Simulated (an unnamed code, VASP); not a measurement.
One calculation of TlAg3Te2, two programs

INCAR

```
PREC = Accurate
ENCUT = 520
EDIFF = 1E-8
ISMEAR = -1
SIGMA = 0.03
LREAL = False
LASPH = True
NELM = 80
ALGO = Normal
ISIF = 2
LWAVE = False
LCHARG = False
GGA = PE
LEFG = True
NBANDS = 38
```

Contents of KPOINTS:

```
Automatic mesh
0
Gamma
  7 7 7
```

POSCAR

```
TlAg3Te2
1.0
    2.3000000000     -7.7250000000      0.0000000000
    2.3000000000      7.7250000000      0.0000000000
    0.0000000000      0.0000000000      4.7600000000
Tl Ag Te
1 3 2
Direct
    0.0000000000      0.0000000000      0.0000000000
    0.5000000000      0.5000000000      0.5000000000
    0.3150000000      0.6850000000      0.0000000000
    0.6850000000      0.3150000000      0.0000000000
    0.1250000000      0.8750000000      0.5000000000
    0.8750000000      0.1250000000      0.5000000000
```

Input for the unnamed code:

```yaml
crystal:
  lattice:
    - [2.3, -7.725, 0.0]
    - [2.3, 7.725, 0.0]
    - [0.0, 0.0, 4.76]
  atoms:
    - { symbol: Tl, position: [0.0, 0.0, 0.0] }
    - { symbol: Ag, position: [0.5, 0.5, 0.5] }
    - { symbol: Ag, position: [0.315, 0.685, 0.0] }
    - { symbol: Ag, position: [0.685, 0.315, 0.0] }
    - { symbol: Te, position: [0.125, 0.875, 0.5] }
    - { symbol: Te, position: [0.875, 0.125, 0.5] }
kpoints:
  mp_grid: { grid: [7, 7, 7] }
  band_path:
    path:
      - [0.0, 0.0, 0.0]
      - [-0.5, 0.5, 0.0]
      - [-0.2721614772, 0.7278385228, 0.0]
      - [0.2721614772, 0.2721614772, 0.0]
      - [0.0, 0.0, 0.0]
      - [0.0, 0.0, 0.5]
      - [0.2721614772, 0.2721614772, 0.5]
      - [-0.2721614772, 0.7278385228, 0.5]
      - [-0.5, 0.5, 0.5]
    npoints: 8
scf:
  occupations: { method: fermi_dirac, width: 0.03 }
hamiltonian:
  xc: pbe
  pseudopotentials: { kind: all_electron, datasets: crystal }
output:
  forces: true
  stress: true
  eigenvalues: true
  efg: { contact_densities: true }
```

Alike in both runs: task electric field gradients; functional PBE; k mesh 7 × 7 × 7; occupations fermi-dirac, width 0.03 eV; no spin polarisation.

|  | VASP | unnamed code |
| --- | --- | --- |
| version | VASP 6.6.1 | unnamed code |
| potentials or method | VASP PAW PBE potentials, release 64 (Tl_d, Ag, Te), cutoff 520 eV | all-electron PAW with datasets made for the crystal, scalar-relativistic |

```tsv
	VASP	unnamed code	unnamed code less VASP
pressure (GPa)	-1.7	-1.7	+0.04
traceless stress, the component that is largest in VASP (GPa)	-3.61	-3.60	+0.006
rms of the force components (eV/Å)	0.463	0.464	+0.0009
size of Vzz on the site where it differs most (V/Å²)	183.1	194.9	+11.78
```

Atom by atom the forces differ by 0.001 eV/Å (rms over components). The unnamed code ran all-electron here, and VASP with PAW potentials.

Spin-orbit coupling is off throughout.

Time and hardware:

- unnamed code: 45 s of wall time on 2 threads of an Arm Neoverse V2, started by `dft run input.yaml --threads 2 --pin off --max-ram 6144MiB --backend cpu --events-out ev --progress --plain --runs-dir out`.

Each time is that of a single run on a host shared with other jobs, which can slow it. A run may also have computed things that aren't shown. The unnamed code was a development build. These times show the scale of the cost.
